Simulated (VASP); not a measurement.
# Zn (P6_3/mmc) in VASP: single point with r2SCAN

Aim: the single point of Zn with r2SCAN.

Program: VASP 6.6.1. These are calculated values, not measurements. Logs are shortened: lines on timing, memory, paths and dates and some standing lists are left out, and cuts for length are marked.

## (1) The cell of the first run

It takes space group P6_3/mmc (No. 194, hexagonal). The conventional cell has a = 2.628 Å, b = 2.628 Å, c = 4.777 Å, α = 90.00°, β = 90.00°, γ = 120.00°. Zn (site symmetry -6m2) has 12 Zn at 2.63 to 2.83 Å within 3.5 Å.

## (2) Single point, r2SCAN

POSCAR reads:

```
Zn
1.0
    2.6284287329      0.0000000000      0.0000000000
   -1.3142143665      2.2762860548      0.0000000000
    0.0000000000      0.0000000000      4.7765781950
Zn
2
Direct
    0.3333333333      0.6666666667      0.2500000000
    0.6666666667      0.3333333333      0.7500000000
```

INCAR.step1 reads:

```
SYSTEM = Zn
ALGO = Normal ; EDIFF = 1E-4
ENCUT = 520 ; GGA = PE
ISMEAR = -1 ; LASPH = .TRUE.
LCHARG = .FALSE. ; LREAL = .FALSE.
LWAVE = .TRUE. ; NBANDS = 19
NELM = 80 ; PREC = Accurate
SIGMA = 0.02
```

INCAR.step2 reads:

```
SYSTEM = Zn
ALGO = Normal ; EDIFF = 1E-7
ENCUT = 520 ; ISIF = 2
ISMEAR = -1 ; ISTART = 1
LASPH = .TRUE. ; LCHARG = .FALSE.
LMIXTAU = .TRUE. ; LREAL = .FALSE.
LWAVE = .FALSE. ; METAGGA = R2SCAN
NBANDS = 19 ; NELM = 80
PREC = Accurate ; SIGMA = 0.02
```

KPOINTS reads:

```
k-points
0
G
  19 19 9
  0 0 0
```

Potentials or basis: VASP PAW PBE potentials, release 64 (Zn).

Launch:

```sh
$ cat potpaw_PBE.64/Zn/POTCAR > POTCAR
$ cp INCAR.step1 INCAR
$ mpirun -np 1 vasp_std > vasp.out
$ cp INCAR.step2 INCAR
$ mpirun -np 1 vasp_std > vasp.out
```

OUTCAR:

```text
SYSTEM = Zn
   EDIFF = 1E-7
   ENCUT = 520
   ISIF = 2
   ISMEAR = -1
   ISTART = 1
   LASPH = .TRUE.
   LREAL = .FALSE.
   METAGGA = R2SCAN
   NELM = 80
   PREC = Accurate

 ion  position               nearest neighbor table
   1  0.333  0.667  0.250-   2 2.83   2 2.83   2 2.83   2 2.83   2 2.83   2 2.83
   2  0.667  0.333  0.750-   1 2.83   1 2.83   1 2.83   1 2.83   1 2.83   1 2.83

  LATTYP: Found a hexagonal cell.
 ALAT       =     2.6284287329
 C/A-ratio  =     1.8172751405

  Lattice vectors:

 A1 = (   2.6284287329,   0.0000000000,   0.0000000000)
 A2 = (  -1.3142143665,   2.2762860548,   0.0000000000)
 A3 = (   0.0000000000,   0.0000000000,   4.7765781950)

Analysis of symmetry for initial positions (statically):
=====================================================================
 Subroutine PRICEL returns:
 Original cell was already a primitive cell.

 Routine SETGRP: Setting up the symmetry group for a
 hexagonal supercell.

 Subroutine GETGRP returns: Found 24 space group operations
 (whereof 12 operations were pure point group operations)
 out of a pool of 24 trial point group operations.

The static configuration has the point symmetry D_3d.
 The point group associated with its full space group is D_6h.

Analysis of symmetry for dynamics (positions and initial velocities):
=====================================================================
 Subroutine PRICEL returns:
 Original cell was already a primitive cell.

 Routine SETGRP: Setting up the symmetry group for a
 hexagonal supercell.

 Subroutine GETGRP returns: Found 24 space group operations
 (whereof 12 operations were pure point group operations)
 out of a pool of 24 trial point group operations.

The dynamic configuration has the point symmetry D_3d.
 The point group associated with its full space group is D_6h.

 Subroutine INISYM returns: Found 24 space group operations
 (whereof 12 operations are pure point group operations),
 and found     1 'primitive' translations

----------------------------------------------------------------------------------------

                                     Primitive cell

  volume of cell :      28.5785

  direct lattice vectors                    reciprocal lattice vectors
     2.628428733  0.000000000  0.000000000     0.380455436  0.219656048  0.000000000
    -1.314214366  2.276286055  0.000000000     0.000000000  0.439312097  0.000000000
[... 83 lines left out ...]
   ENCUT  =  520.0 eV  38.22 Ry    6.18 a.u.   4.89  4.89  8.88*2*pi/ulx,y,z
   NELM   =     80;   NELMIN=  2; NELMDL=  0     # of ELM steps
   EDIFF  = 0.1E-06   stopping-criterion for ELM
   LREAL  =      F    real-space projection
   EDIFFG = 0.1E-05   stopping-criterion for IOM
   NSW    =      0    number of steps for IOM
   IBRION =     -1    ionic relax: 0-MD 1-quasi-New 2-CG
   NFREE  =      0    steps in history (QN), initial steepest desc. (CG)
   ISIF   =      2    stress and relaxation
   ISYM   =      2    0-nonsym 1-usesym 2-fastsym
   POTIM  = 0.5000    time-step for ionic-motion
   TEBEG  =    0.0;   TEEND  =   0.0 temperature during run
   PSTRESS=    0.0 pullay stress
   NELECT =      24.0000    total number of electrons
   NUPDOWN=      -1.0000    fix difference up-down
   EMIN   =  10.00;   EMAX   =-10.00  energy-range for DOS
   EFERMI =   0.00;   METHOD = LEGACY
   ISMEAR =    -1;   SIGMA  =   0.02  broadening in eV -4-tet -1-fermi 0-gaus
   EFERMI_NEDOS =   21; number of points for ismear=-14 and -15
   IALGO  =     38    algorithm
   IMIX   =      4    mixing-type and parameters
     AMIX     =   0.40;   BMIX     =  1.00
     AMIX_MAG =   1.60;   BMIX_MAG =  1.00
  volume/ion in A,a.u.               =      14.29        96.43
  Fermi-wavevector in a.u.,A,eV,Ry     =   1.544538  2.918754 32.458027  2.385598
  Thomas-Fermi vector in A             =   2.650045
   LORBIT       =      0    0 simple, 1 ext, 2 COOP (PROOUT), +10 PAW based schemes
   METAGGA = R2SCAN    functional components
   LHFCALC =     F    Hartree Fock is set to
   AEXX    =    0.0000 exact exchange contribution
   IVDW    =     0    specifies the selected vdW correction
   LEPSILON=     F    determine dielectric tensor
   LRPA    =     F    only Hartree local field effects (RPA)
 non-spin polarized calculation
  energy-cutoff  :      520.00
  volume of cell :       28.58
 maximum number of plane-waves:       784
 NGX is ok and might be reduce to    20

 number of electron      24.0000029 magnetization

 Free energy of the ion-electron system (eV)
  ---------------------------------------------------
  ext. energy  EPLUGINS =         0.00000000
  ---------------------------------------------------
  free energy    TOTEN  =       -17.80038504 eV

  energy without entropy =      -17.79951262  energy(sigma->0) =      -17.79994883

 E-fermi :   3.5247     XC(G=0): -13.0250

 val. band max:        3.5196601256   @ k =   0.2105   0.0526   0.1111
 cond. band min:       3.5325880224   @ k =   0.2105   0.1579   0.0000
 fundamental gap:      0.0129278968
 Fermi energy:         3.5246969417

 k-point     1 :       0.0000    0.0000    0.0000
  band No.  band energies     occupation
      1      -7.9535      2.00000
      2      -5.7838      2.00000
      3      -4.9508      2.00000
      4      -4.7134      2.00000
      5      -4.7133      2.00000
      6      -4.6491      2.00000
[... 505 lines left out ...]
      6      -4.5435      2.00000
[... 11 lines left out ...]
     18      18.5113      0.00000
     19      19.4762      0.00000

 [... further k-points ...]

------------------------ aborting loop because EDIFF is reached ----------------------------------------

  FORCE on cell =-STRESS in cart. coord.  units (eV):
  Direction    XX          YY          ZZ          XY          YZ          ZX
  --------------------------------------------------------------------------------------
  -------------------------------------------------------------------------------------
  Total        0.0992831      0.0992831      0.0310414     -0.0000000     -0.0000000      0.0000000
  in kB        5.5660342      5.5660342      1.7402525     -0.0000000     -0.0000000      0.0000000
  external PRESSURE =       4.2907737 kB  Pullay stress =       0.0000000 kB

 VOLUME and BASIS-vectors are now :
 -----------------------------------------------------------------------------
  energy-cutoff  :      520.00
  volume of cell :       28.58
      direct lattice vectors                 reciprocal lattice vectors
     2.628428733  0.000000000  0.000000000     0.380455436  0.219656048  0.000000000
    -1.314214366  2.276286055  0.000000000     0.000000000  0.439312097  0.000000000
     0.000000000  0.000000000  4.776578195     0.000000000  0.000000000  0.209354889

 POSITION                                       TOTAL-FORCE (eV/Angst)
 -----------------------------------------------------------------------------------
     -0.00000      1.51752      1.19414         0.000000      0.000000      0.000000
      1.31421      0.75876      3.58243        -0.000000     -0.000000      0.000000
 -----------------------------------------------------------------------------------
    total drift:                               -0.000000      0.000000      0.000000

  FREE ENERGIE OF THE ION-ELECTRON SYSTEM (eV)
  ---------------------------------------------------
  free  energy   TOTEN  =       -17.8003850363 eV

  energy  without entropy=      -17.7995126204  energy(sigma->0) =      -17.79994883
```

OSZICAR.step1:

```text
N       E                     dE             d eps       ncg     rms          rms(c)
DAV:   1     0.112624714431E+03    0.11262E+03   -0.12368E+04  7920   0.204E+03
DAV:   2     0.264119544687E+01   -0.10998E+03   -0.10624E+03  7624   0.298E+02
DAV:   3    -0.240106925760E+01   -0.50423E+01   -0.50209E+01  8551   0.701E+01
DAV:   4    -0.243020476000E+01   -0.29136E-01   -0.29128E-01  8324   0.544E+00
DAV:   5    -0.243023965509E+01   -0.34895E-04   -0.34895E-04  8176   0.171E-01    0.456E+00
DAV:   6    -0.220523645418E+01    0.22500E+00   -0.84391E-01  8481   0.199E+01    0.334E+00
DAV:   7    -0.219402769383E+01    0.11209E-01   -0.29176E-02  9602   0.292E+00    0.170E+00
DAV:   8    -0.218877114889E+01    0.52565E-02   -0.16704E-03 10728   0.652E-01    0.470E-02
DAV:   9    -0.218876832911E+01    0.28198E-05   -0.19479E-04  6383   0.195E-01
   1 F= -.21887683E+01 E0= -.21884004E+01  d E =-.735824E-03
```

It took 5.8 min on 1 thread of Intel Xeon 6975P-C (Granite Rapids), shared host; peak memory 0.21 GiB.

Results:

| Item | Value |
| --- | --- |
| Free energy | -17.8004 eV |
| Pressure | 0.4 GPa |
| Band gap on the k mesh | zero (bands 12 and 13 overlap by 4.57 eV) |

Caveat: the PAW data sets were made with another functional, which shifts forces and pressure a little.
